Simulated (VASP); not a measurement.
Set up this calculation in VASP 6.6.1, as the native input.

* Task: relaxation of cell and atoms
* Functional: PBE
* Potentials or basis: VASP PAW PBE potentials, release 64 (Zr_sv, Cl)
* Cutoff: 500 eV
* k mesh: 4 × 4 × 4
* Occupations: gaussian, width 0.2 eV
* Spin: no spin polarisation
* Dipole correction: no
* Further INCAR settings: ALGO = Normal; EDIFF = 1e-07; IBRION = 2; EDIFFG = -0.08; NSW = 36; ISIF = 3

The structure of Zr4Cl lies in POSCAR:

```
Zr4Cl
1.0
    4.4129795600      0.0000000000      0.0000000000
    0.0000000000      4.4129795600      0.0000000000
    0.0000000000      0.0000000000      4.4129795600
Zr Cl
4 1
Direct
    0.0000000000      0.5000000000      0.5000000000
    0.5000000000      0.5000000000      0.0000000000
    0.5000000000      0.0000000000      0.5000000000
    0.0000000000      0.0000000000      0.0000000000
    0.5000000000      0.5000000000      0.5000000000
```

The cell was generated, and may not be a known phase.

The input as run:

INCAR

```
SYSTEM = Zr4Cl
PREC     = Accurate       ! precision mode
ENCUT    = 500            ! plane-wave cutoff, eV
EDIFF    = 1E-7           ! SCF threshold, eV
ISMEAR   = 0              ! smearing method
SIGMA    = 0.2            ! smearing width, eV
LREAL    = .FALSE.        ! projectors in reciprocal space
LASPH    = .TRUE.         ! aspherical terms in the spheres
NELM     = 120            ! most SCF steps
ALGO     = Normal         ! electronic algorithm
ISIF     = 3              ! what is computed and relaxed
LWAVE    = .FALSE.        ! write WAVECAR
LCHARG   = .FALSE.        ! write CHGCAR
GGA      = PE             ! functional
IBRION   = 2              ! ionic algorithm
NSW      = 36             ! ionic steps
EDIFFG   = -0.08          ! ionic threshold
GGA_COMPAT= .FALSE.      
NELMIN   = 4
```

KPOINTS

```
regular mesh
0
G
  4 4 4
  0 0 0
```

Potentials or basis: VASP PAW PBE potentials, release 64 (Zr_sv, Cl).

The run is started by

```console
$ cat potpaw_PBE.64/Zr_sv/POTCAR potpaw_PBE.64/Cl/POTCAR > POTCAR
$ mpirun -np 1 vasp_std > vasp.out
```

It gave:

The relaxed volume is 22.55 Å³/atom and the relaxed cell is a = 4.831 Å, b = 4.831 Å, c = 4.831 Å, α = 90.00°, β = 90.00°, γ = 90.00°. The space group after relaxing (to 0.1 Å) is Pm-3m (No. 221) and the energy gained by relaxing is 683.2 meV/atom. The ionic steps are 5. The pressure after relaxing is 0.0 GPa and the band gap on the k mesh is zero (an odd number of electrons rules out a gap without spin polarisation).

Caveat: the volume moved by over 15 % at a fixed basis, so the end points are rough.

Wall time 2.5 min on 1 thread of Intel Xeon 8481C, with other jobs on the host, peak memory 0.19 GiB.
